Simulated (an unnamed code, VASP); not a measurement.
## Cr in VASP and in the unnamed code

```
Cr
1.0
     0.00000    2.51981    2.51981
     2.51981    0.00000    2.51981
     2.51981    2.51981    0.00000
Cr
2
Direct
  0.00000 0.00000 0.00000
  0.25000 0.25000 0.25000
```

Alike in both runs: functional r2SCAN; k mesh 18 × 18 × 18; occupations gaussian, width 0.1 eV; no spin polarisation.

The unnamed code relaxed the structure, and its values are those at the end. VASP's run is a single point on that final structure, the one shown.

|  | VASP | unnamed code |
| --- | --- | --- |
| version | VASP 6.6.1 | unnamed code |
| potentials or method | VASP PAW PBE potentials, release 64 (Cr_sv) | scalar-relativistic, plane waves, PAW |
| plane-wave cutoff (eV) | 770 | 500 |
| valence electrons in the cell | 28 | 28 |

|  | VASP | unnamed code | unnamed code less VASP |
| --- | --- | --- | --- |
| gap on the k mesh at the Fermi level (eV) | none | none | - |
| pressure (GPa) | 0.0 | 0.0 | +0.02 |

VASP's potentials were made for PBE, not for r2SCAN. A gap of «none» marks a metal or a gap that the smearing closes. The functional is the same, so the differences come from potentials, cutoffs and numerics.
